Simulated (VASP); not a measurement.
Input of a VASP 6.6.1 run:

File INCAR:

```
SYSTEM = Si
  PREC = Accurate
  ENCUT = 500
  EDIFF = 1E-6
  ISMEAR = 1
  SIGMA = 0.05
  LREAL = .FALSE.
  LASPH = .TRUE.
  NELM = 120
  ALGO = Normal
  ISIF = 2
  LWAVE = .FALSE.
  LCHARG = .TRUE.
  GGA = PE
  LELF = .TRUE.
  LVHAR = .TRUE.
  NBANDS = 8
  GGA_COMPAT = .FALSE.
```

KPOINTS

```
Automatic mesh
0
G
  12 12 12
  0 0 0
```

File POSCAR:

```
Si
1.0
    2.4675006859      0.0000000000      0.0000000000
   -1.2337503429      2.1369182778      0.0000000000
    0.0000000000      0.0000000000      2.3747147588
Si
1
Direct
    0.0000000000      0.0000000000      0.0000000000
```

Potentials or basis: VASP PAW PBE potentials, release 64 (Si).

Launch:

```sh
$ cat potpaw_PBE.64/Si/POTCAR > POTCAR
$ mpirun -np 1 vasp_std > vasp.out
```

(1) Predict the band gap on the k mesh.

(2) Predict the pressure.

## Answers

(1) zero (bands 2 and 3 overlap by 12.69 eV).

(2) 29.9 GPa.

Caveat: the cell stands under pressure.

The PBE single point behind this took 6.1 s on one MPI rank of Intel Xeon Platinum 8259CL (Skylake/Cascade Lake). The host was shared with other jobs, which can slow a run.
